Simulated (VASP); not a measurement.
A run of VASP 6.6.1 is set up as follows.

The input INCAR:

```
ALGO     = Normal         # electronic algorithm
EDIFF    = 1E-6           # SCF threshold, eV
ENCUT    = 520            # plane-wave cutoff, eV
GGA      = CA             # functional
ISIF     = 2              # what is computed and relaxed
ISMEAR   = 0              # smearing method
ISPIN    = 2              # spin polarisation
LASPH    = True           # aspherical terms in the spheres
LCHARG   = True           # write CHGCAR
LDAU     = True           # DFT+U
LDAUJ    = 0.7 0 0      
LDAUL    = 2 -1 -1        # shell
LDAUPRINT= 1            
LDAUTYPE = 1            
LDAUU    = 4 0 0          # U, eV
LELF     = True           # ELF
LMAXMIX  = 4              # l up to which the mixer works
LORBIT   = 11             # projections on sites
LREAL    = False          # projectors in reciprocal space
LVHAR    = True         
LWAVE    = False          # write WAVECAR
MAGMOM   = 3 0 0 0        # initial moments
NBANDS   = 30             # bands
NELM     = 150            # most SCF steps
PREC     = Accurate       # precision mode
SIGMA    = 0.05           # smearing width, eV
```

Contents of KPOINTS:

```
k-points
0
Gamma
  6 6 6
```

The input POSCAR:

```
CrAgSe2
1.0
    1.8409991200      1.0629013400      7.0766712400
   -1.8409991200      1.0629013400      7.0766712400
    0.0000000000     -2.1258026800      7.0766712400
Cr Ag Se
1 1 2
Direct
    0.0000000000      0.0000000000      0.0000000000
    0.1480000000      0.1480000000      0.1480000000
    0.2640000000      0.2640000000      0.2640000000
    0.7250000000      0.7250000000      0.7250000000
```

Potentials or basis: VASP PAW LDA potentials, release 64 (Cr_pv, Ag, Se).

The run is started by

```bash
$ cat potpaw_LDA.64/Cr_pv/POTCAR potpaw_LDA.64/Ag/POTCAR potpaw_LDA.64/Se/POTCAR > POTCAR
$ mpirun -np 1 vasp_std > vasp.out
```

(1) What does it give for the largest force?

(2) Estimate the site moments.

Answers

(1) 1.828 eV/Å.

(2) Cr +3.05; Ag -0.01; Se -0.10, -0.06 μB.

Caveat: a cell with one magnetic atom can't hold antiferromagnetic order, which such compounds often take; forces of over 1 eV/Å act on the atoms, so gaps and moduli don't describe the material at rest.

The LDA+U single point behind this (4 atoms in its input) took 7.6 min of wall time on one MPI rank of Intel Xeon Platinum 8375C (Ice Lake). The host was shared with other jobs.
